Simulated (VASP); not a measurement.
A run of VASP 6.6.1 is set up as follows.

INCAR

```
SYSTEM = Sb
ALGO = Normal
EDIFF = 1E-8
ENCUT = 600
IBRION = 6
ISIF = 3
ISMEAR = -1
LASPH = .True.
LCHARG = .True.
LREAL = .False.
LWAVE = .False.
NELM = 60
NFREE = 2
NSW = 1
POTIM = 0.015
PREC = Accurate
SIGMA = 0.05
```

File KPOINTS:

```
k-points
0
Gamma
  7 7 7
  0 0 0
```

Contents of POSCAR:

```
Sb
1.0
   -1.8713408863      1.8713408863      1.8713408863
    1.8713408863     -1.8713408863      1.8713408863
    1.8713408863      1.8713408863     -1.8713408863
Sb
1
Direct
    0.0000000000      0.0000000000      0.0000000000
```

Potentials or basis: VASP PAW LDA potentials, release 64 (Sb).

The run is started by

```sh
$ cat potpaw_LDA.64/Sb/POTCAR > POTCAR
$ mpirun -np 1 vasp_std > vasp.out
```

What does it give for the elastic constants C11, C12, C44?

-7, 82, 37 GPa.

What does it give for the Voigt bulk modulus?

52 GPa.

Elastic tensor in Voigt notation (GPa, in the Cartesian axes of the cell as first typed):
```
-7 82 82  0  0  0
82 -7 82  0  0  0
82 82 -7  0  0  0
 0  0  0 37  0  0
 0  0  0  0 37  0
 0  0  0  0  0 37
```

Note on the elastic constants: the cell is under a tension of 1.8 GPa (a pressure of −1.8 GPa), the mean of the first three numbers on the first "in kB" line of OUTCAR. VASP's IBRION = 6 tables leave the pressure out of the nine constants of the upper-left block (C11, C12, …, C33). This is a convention, and it matters only for a stressed cell: the moduli and the test of stability need the slopes of stress against strain, which include it. So 1.8 GPa was taken from those nine, and the others, such as C44, are unchanged. That makes C11 −7 GPa in place of −5, and the Voigt bulk modulus 52 GPa in place of 54.

Caveat: the cell is under stress, which shifts elastic constants; the elastic tensor has a negative eigenvalue, so either the cell is unstable as it stands or the mesh is too thin.

Time and hardware: the LDA elastic-constant run behind this took 46 s (wall time) on one MPI rank of Intel Xeon 6975P-C (Granite Rapids). The host was shared with other jobs.
